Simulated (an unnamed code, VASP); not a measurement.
## AlN: VASP beside the unnamed code

File INCAR:

```
SYSTEM = AlN
PREC     = Accurate       ! precision mode
ENCUT    = 520            ! plane-wave cutoff, eV
EDIFF    = 1E-6           ! SCF threshold, eV
ISMEAR   = 0              ! smearing method
SIGMA    = 0.05           ! smearing width, eV
LREAL    = .False.        ! projectors in reciprocal space
LASPH    = .True.         ! aspherical terms in the spheres
NELM     = 80             ! most SCF steps
ALGO     = Normal         ! electronic algorithm
ISIF     = 2              ! what is computed and relaxed
LWAVE    = .False.        ! write WAVECAR
LCHARG   = .False.        ! write CHGCAR
GGA      = PS             ! functional
NBANDS   = 26             ! bands
```

Contents of KPOINTS:

```
regular mesh
0
Gamma
  6 6 6
  0 0 0
```

POSCAR

```
AlN
1.0
    4.3771405283      0.0000000000      0.0000000000
    0.0000000000     -4.3771405283      0.0000000000
    0.0000000000      0.0000000000     -4.3771405283
Al N
4 4
Direct
   -0.0610641494      0.1151436644     -0.0610641494
    0.5000000000      0.5000000000      0.0000000000
    0.5000000000      0.0000000000      0.5000000000
    0.0000000000      0.5000000000      0.5000000000
    0.7500000000      0.7500000000      0.7500000000
    0.2500000000      0.2500000000      0.7500000000
    0.2500000000      0.7500000000      0.2500000000
    0.7500000000      0.2500000000      0.2500000000
```

Input for the unnamed code:

```yaml
crystal:
  lattice:
    - [4.3771405283, 0.0, 0.0]
    - [0.0, -4.3771405283, 0.0]
    - [0.0, 0.0, -4.3771405283]
  atoms:
    - { symbol: Al, position: [-0.0610641494, 0.1151436644, -0.0610641494] }
    - { symbol: Al, position: [0.5, 0.5, 0.0] }
    - { symbol: Al, position: [0.5, 0.0, 0.5] }
    - { symbol: Al, position: [0.0, 0.5, 0.5] }
    - { symbol: "N", position: [0.75, 0.75, 0.75] }
    - { symbol: "N", position: [0.25, 0.25, 0.75] }
    - { symbol: "N", position: [0.25, 0.75, 0.25] }
    - { symbol: "N", position: [0.75, 0.25, 0.25] }
basis:
  ecutwfc: 420
kpoints:
  mp_grid: { grid: [6, 6, 6] }
hamiltonian:
  xc: pbesol
  pseudopotentials: { kind: paw, paw: { folder: soft_1 } }
scf:
  occupations: { method: gaussian, width: 0.05 }
output:
  forces: true
  stress: true
  eigenvalues: true
```

Alike in both runs: task single point; functional PBEsol; k mesh 6 × 6 × 6; occupations gaussian, width 0.05 eV; no spin polarisation.

|  | VASP | unnamed code |
| --- | --- | --- |
| version | VASP 6.6.1 | unnamed code |
| potentials or method | VASP PAW PBE potentials, release 64 (Al, N) | scalar-relativistic, plane waves, PAW |
| plane-wave cutoff (eV) | 520 | 420 |
| valence electrons in the cell | 32 | 32 |

|  | VASP | unnamed code | unnamed code less VASP |
| --- | --- | --- | --- |
| gap on the k mesh at the Fermi level (eV) | none | none | - |
| pressure (GPa) | 7.4 | 7.2 | -0.13 |
| traceless stress, the component that is largest in VASP (GPa) | -7.78 | -7.71 | +0.070 |
| rms of the force components (eV/Å) | 2.076 | 2.064 | -0.0119 |

VASP's potentials were made for PBE, not for PBEsol, and the unnamed code warns of the same on its side. Atom by atom the forces differ by 0.021 eV/Å (rms over components). A gap of «none» marks a metal or a gap that the smearing closes.

How long it took:

- unnamed code: 13 s of wall time on 2 threads of an Intel Xeon at 2.5 GHz (Skylake/Cascade Lake), started by `dft run input.yaml --threads 2 --pin off --max-ram 4096MiB --backend cpu --events-out ev --progress --plain --runs-dir out`.

Each run was timed once on a shared host, so it is rough. A run may also have computed things that aren't shown. The unnamed code was a development build. These times show the scale of the cost.
